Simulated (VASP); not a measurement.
# Te (Fm-3m) in VASP: further runs, part 2 of 2

VASP 6.6.1. The steps go on from the part before.

## 3. Single point, PBE (27.68 Å³/atom)

This run uses another cell than the first one, of 27.68 Å³/atom.

INCAR reads:

```
SYSTEM = Te
PREC     = Accurate       ! precision mode
ENCUT    = 520            ! plane-wave cutoff, eV
EDIFF    = 1E-6           ! SCF threshold, eV
ISMEAR   = -1             ! smearing method
SIGMA    = 0.05           ! smearing width, eV
LREAL    = .FALSE.        ! projectors in reciprocal space
LASPH    = .TRUE.         ! aspherical terms in the spheres
NELM     = 60             ! most SCF steps
ALGO     = Normal         ! electronic algorithm
ISIF     = 2              ! what is computed and relaxed
LWAVE    = .FALSE.        ! write WAVECAR
LCHARG   = .TRUE.         ! write CHGCAR
GGA      = PE             ! functional
LELF     = .TRUE.         ! ELF
LVHAR    = .TRUE.       
NBANDS   = 9              ! bands
```

KPOINTS reads:

```
regular mesh
0
G
  14 14 14
  0 0 0
```

POSCAR reads:

```
Te
1.0
    0.0000000000      2.4008579584      2.4008579584
    2.4008579584      0.0000000000      2.4008579584
    2.4008579584      2.4008579584      0.0000000000
Te
1
Direct
    0.0000000000      0.0000000000      0.0000000000
```

Potentials or basis: VASP PAW PBE potentials, release 64 (Te).

Command:

```sh
> cat potpaw_PBE.64/Te/POTCAR > POTCAR
> mpirun -np 1 vasp_std > vasp.out
```

Run time: 50 s. Hardware: 1 thread of Intel Xeon 8259CL, shared host; peak memory 0.17 GiB.

The run converged. Its results:

```
Free energy            : -2.7272 eV
Pressure               : 1.0 GPa
Band gap on the k mesh : zero (bands 3 and 4 overlap by 5.28 eV)
```

Levels at points of the mesh, in eV from the Fermi level:
| k point | band 1 | band 2 | band 3 | band 4 | band 5 | band 6 | band 7 | band 8 |
| --- | --- | --- | --- | --- | --- | --- | --- | --- |
| (0.00, 0.00, 0.00) | -14.04 | 3.16 | 3.16 | 3.16 | 9.55 | 9.55 | 9.55 | 10.03 |
| (0.50, 0.00, 0.00) | -11.06 | -6.19 | 1.81 | 1.81 | 7.05 | 8.77 | 8.77 | 9.95 |
| (0.50, 0.50, 0.00) | -9.85 | -5.43 | -0.81 | -0.81 | 3.76 | 4.38 | 18.36 | 19.16 |

Caveat: spin-orbit coupling is left out, which moves the levels of the heavy elements.

## 4. Single point, PBE

This run uses another cell than the first one, of 28.24 Å³/atom.

INCAR reads:

```
PREC = Accurate ; ENCUT = 520
EDIFF = 1E-6 ; ISMEAR = -1
SIGMA = 0.05 ; LREAL = False
LASPH = True ; NELM = 80
ALGO = Normal ; ISIF = 2
LWAVE = False ; LCHARG = True
GGA = PE ; LELF = True
LVHAR = True ; NBANDS = 9
```

KPOINTS reads:

```
regular mesh
0
Gamma
  14 14 14
```

POSCAR reads:

```
Te
1.0
    0.0000000000      2.4170804638      2.4170804638
    2.4170804638      0.0000000000      2.4170804638
    2.4170804638      2.4170804638      0.0000000000
Te
1
Direct
    0.0000000000      0.0000000000      0.0000000000
```

Command:

```sh
> cat potpaw_PBE.64/Te/POTCAR > POTCAR
> mpirun -np 1 vasp_std > vasp.out
```

Wall time 44 s (1 thread of Intel Xeon 8259CL, shared host); peak memory 0.17 GiB.

Results (log left out):

```
Free energy            : -2.7287 eV
Pressure               : -0.1 GPa
Band gap on the k mesh : zero (bands 3 and 4 overlap by 5.10 eV)
```

Levels at points of the mesh, in eV from the Fermi level:
```
           k point  band 1  band 2  band 3  band 4  band 5  band 6  band 7  band 8
(0.00, 0.00, 0.00)  -13.88    3.05    3.05    3.05    9.52    9.52    9.52    9.80
(0.50, 0.00, 0.00)  -11.00   -6.03    1.75    1.75    6.97    8.76    8.76    9.98
(0.50, 0.50, 0.00)   -9.85   -5.30   -0.79   -0.79    3.80    4.43   18.20   18.94
```

Caveat: spin-orbit coupling is left out, which moves the levels of the heavy elements.

## 5. Single point, PBE (28.81 Å³/atom)

This run uses another cell than the first one, of 28.81 Å³/atom.

INCAR reads:

```
  PREC = Accurate
  ENCUT = 520
  EDIFF = 1E-7
  ISMEAR = -1
  SIGMA = 0.05
  LREAL = False
  LASPH = True
  NELM = 80
  ALGO = Normal
  ISIF = 2
  LWAVE = False
  LCHARG = False
  GGA = PE
  NBANDS = 9
```

KPOINTS reads:

```
Automatic mesh
0
Gamma
  14 14 14
```

POSCAR reads:

```
Te
1.0
    0.0000000000      2.4330880857      2.4330880857
    2.4330880857      0.0000000000      2.4330880857
    2.4330880857      2.4330880857      0.0000000000
Te
1
Direct
    0.0000000000      0.0000000000      0.0000000000
```

Potentials or basis: VASP PAW PBE potentials, release 64 (Te).

Command:

```sh
> cat potpaw_PBE.64/Te/POTCAR > POTCAR
> mpirun -np 1 vasp_std > vasp.out
```

OUTCAR:

```text
PREC = Accurate
   ENCUT = 520
   EDIFF = 1E-7
   ISMEAR = -1
   LREAL = False
   LASPH = True
   NELM = 80
   ISIF = 2
   GGA = PE

 ion  position               nearest neighbor table
   1  0.000  0.000  0.000-

  LATTYP: Found a face centered cubic cell.
 ALAT       =     4.8661761714

  Lattice vectors:

 A1 = (   0.0000000000,   2.4330880857,   2.4330880857)
 A2 = (   2.4330880857,   0.0000000000,   2.4330880857)
 A3 = (   2.4330880857,   2.4330880857,   0.0000000000)

Analysis of symmetry for initial positions (statically):
=====================================================================
 Subroutine PRICEL returns:
 Original cell was already a primitive cell.

 Routine SETGRP: Setting up the symmetry group for a
 face centered cubic supercell.

 Subroutine GETGRP returns: Found 48 space group operations
 (whereof 48 operations were pure point group operations)
 out of a pool of 48 trial point group operations.

The static configuration has the point symmetry O_h .

Analysis of symmetry for dynamics (positions and initial velocities):
[... 155 lines left out ...]
  energy without entropy =       -2.71592154  energy(sigma->0) =       -2.72126065

 E-fermi :   7.6155     XC(G=0): -10.0356

 val. band max:        7.6118815774   @ k =   0.5000   0.1429   0.0000
 cond. band min:       7.6284767997   @ k =   0.3571   0.2143   0.0000
 fundamental gap:      0.0165952224
 Fermi energy:         7.6155179114

 k-point     1 :       0.0000    0.0000    0.0000
  band No.  band energies     occupation
      1      -6.1041      2.00000
      2      10.5672      0.00000
      3      10.5672      0.00000
      4      10.5672      0.00000
      5      17.1068      0.00000
      6      17.1068      0.00000
      7      17.1068      0.00000
      8      17.1935      0.00000
      9      18.2107      0.00000
[... 265 lines left out ...]
 k-point    24 :       0.2857    0.1429    0.0000
  band No.  band energies     occupation
      1      -4.8829      2.00000
      2       5.9784      2.00000
      3       8.7945      0.00000
      4       8.9163      0.00000
      5      14.6129      0.00000
      6      16.0053      0.00000
      7      18.5180      0.00000
      8      19.1947      0.00000
      9      21.7821      0.00000

 [... further k-points ...]
[... 5 lines left out ...]
  --------------------------------------------------------------------------------------
  -------------------------------------------------------------------------------------
  Total       -0.1948579     -0.1948579     -0.1948579      0.0000000      0.0000000      0.0000000
  in kB      -10.8374026    -10.8374026    -10.8374026      0.0000000      0.0000000      0.0000000
  external PRESSURE =     -10.8374026 kB  Pullay stress =       0.0000000 kB

 VOLUME and BASIS-vectors are now :
 -----------------------------------------------------------------------------
  energy-cutoff  :      520.00
  volume of cell :       28.81
      direct lattice vectors                 reciprocal lattice vectors
     0.000000000  2.433088086  2.433088086    -0.205500164  0.205500164  0.205500164
     2.433088086  0.000000000  2.433088086     0.205500164 -0.205500164  0.205500164
     2.433088086  2.433088086  0.000000000     0.205500164  0.205500164 -0.205500164

 POSITION                                       TOTAL-FORCE (eV/Angst)
 -----------------------------------------------------------------------------------
      0.00000      0.00000      0.00000         0.000000      0.000000      0.000000
 -----------------------------------------------------------------------------------
    total drift:                                0.000000      0.000000      0.000000

  FREE ENERGIE OF THE ION-ELECTRON SYSTEM (eV)
  ---------------------------------------------------
  free  energy   TOTEN  =        -2.7265997489 eV

  energy  without entropy=       -2.7159215433  energy(sigma->0) =       -2.72126065
```

Run time: 43 s. Hardware: 1 thread of Intel Xeon 8259CL, shared host; peak memory 0.17 GiB.

What came out:

| Item | Value |
| --- | --- |
| Free energy | -2.7266 eV |
| Pressure | -1.1 GPa |
| Band gap on the k mesh | zero (bands 3 and 4 overlap by 4.93 eV) |

Caveat: spin-orbit coupling is left out, which moves the levels of the heavy elements.

## 6. Single point, PBE (29.94 Å³/atom)

This run uses another cell than the first one, of 29.94 Å³/atom.

INCAR reads:

```
  ALGO = Normal
  EDIFF = 1E-7
  ENCUT = 520
  GGA = PE
  ISIF = 2
  ISMEAR = -1
  LASPH = T
  LCHARG = F
  LREAL = F
  LWAVE = F
  NBANDS = 9
  NELM = 100
  PREC = Accurate
  SIGMA = 0.05
```

KPOINTS reads:

```
k-points
0
Gamma
  14 14 14
```

POSCAR reads:

```
Te
1.0
    0.0000000000      2.4644862337      2.4644862337
    2.4644862337      0.0000000000      2.4644862337
    2.4644862337      2.4644862337      0.0000000000
Te
1
Direct
    0.0000000000      0.0000000000      0.0000000000
```

Potentials or basis: VASP PAW PBE potentials, release 64 (Te).

Command:

```sh
> cat potpaw_PBE.64/Te/POTCAR > POTCAR
> mpirun -np 1 vasp_std > vasp.out
```

Run time: 38 s. Hardware: 1 thread of Intel Xeon 8259CL, shared host; peak memory 0.17 GiB.

The run converged. Its results:

* Free energy: -2.7129 eV
* Pressure: -2.7 GPa
* Band gap on the k mesh: zero (bands 3 and 4 overlap by 4.61 eV)

Levels at points of the mesh, in eV from the Fermi level:
```
           k point  band 1  band 2  band 3  band 4  band 5  band 6  band 7  band 8
(0.00, 0.00, 0.00)  -13.43    2.76    2.76    2.76    9.17    9.43    9.43    9.43
(0.50, 0.00, 0.00)  -10.85   -5.61    1.58    1.58    6.78    8.71    8.71   10.04
(0.50, 0.50, 0.00)   -9.83   -4.93   -0.73   -0.73    3.90    4.57   17.73   18.37
```

Caveat: spin-orbit coupling is left out, which moves the levels of the heavy elements.

## 7. The runs side by side

| cell | gap on the mesh (eV) | pressure (GPa) |
| --- | --- | --- |
| a = 3.349 Å, angles 60.0°, 1 atom | none | 3.6 |
| a = 3.395 Å, angles 60.0°, 1 atom | none | 1.0 |
| a = 3.418 Å, angles 60.0°, 1 atom | none | -0.1 |
| a = 3.441 Å, angles 60.0°, 1 atom | none | -1.1 |
| a = 3.485 Å, angles 60.0°, 1 atom | none | -2.7 |

Alike in all rows: task single point; level PBE; potentials or basis VASP PAW PBE potentials, release 64 (Te); no spin polarisation; k mesh 14 × 14 × 14; cutoff (eV) 520; smearing fermi-dirac 0.05 eV.

Caveats: spin-orbit coupling is left out, which moves the levels of the heavy elements; the cell stands under pressure (at least some runs).

Total energies depend on the potentials used, so only differences within one code and one set of settings carry meaning.
